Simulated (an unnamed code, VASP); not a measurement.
**TaN: VASP beside the unnamed code**

```
CELL_PARAMETERS angstrom
3.33022 0.00000 0.00000
-1.66511 2.88406 0.00000
0.00000 0.00000 5.95677
ATOMIC_POSITIONS crystal
Ta 0.33333 0.66667 0.03010
Ta 0.66667 0.33333 0.53010
N 0.33333 0.66667 0.35490
N 0.66667 0.33333 0.85490
```

Alike in both runs: task single point; functional PBEsol; k mesh 18 × 18 × 8; occupations gaussian, width 0.15 eV; no spin polarisation.

```csv
,VASP,unnamed code
version,VASP 6.6.1,unnamed code
potentials or method,"VASP PAW PBE potentials, release 64 (Ta_pv, N)","scalar-relativistic, plane waves, PAW"
plane-wave cutoff (eV),520,520
valence electrons in the cell,32,36
```

```tsv
	VASP	unnamed code	unnamed code less VASP
gap on the k mesh at the Fermi level (eV)	none	none	-
pressure (GPa)	-18.7	-19.3	-0.56
traceless stress, the component that is largest in VASP (GPa)	12.68	12.15	-0.534
rms of the force components (eV/Å)	0.712	0.677	-0.0353
```

VASP's potentials were made for PBE, not for PBEsol, and the unnamed code warns of the same on its side. Atom by atom the forces differ by 0.035 eV/Å (rms over components). A gap of «none» marks a metal or a gap that the smearing closes. With one functional, cell and mesh, what is left measures potentials, basis and numerics. VASP's potentials hold 32 valence electrons a cell and the unnamed code's 36, so a difference there can come from the potentials and not from the codes.

Spin-orbit coupling is off throughout.

How long it took:

|  | VASP | unnamed code |
| --- | --- | --- |
| wall time | not given | 25 s |
| run on | 1 core | 2 threads |
| processor | Intel Xeon 6975P-C (Granite Rapids) | Arm Neoverse N1 |
| launch command | `mpirun -np 1 vasp_std > vasp.out` | `dft run input.yaml --threads 2 --pin off --max-ram 4096MiB --backend cpu --events-out ev --progress --plain --runs-dir out` |

Each time is that of a single run on a host shared with other jobs, which can slow it. A time includes anything else that the run computed. The unnamed code was a development build. These times show the scale of the cost.
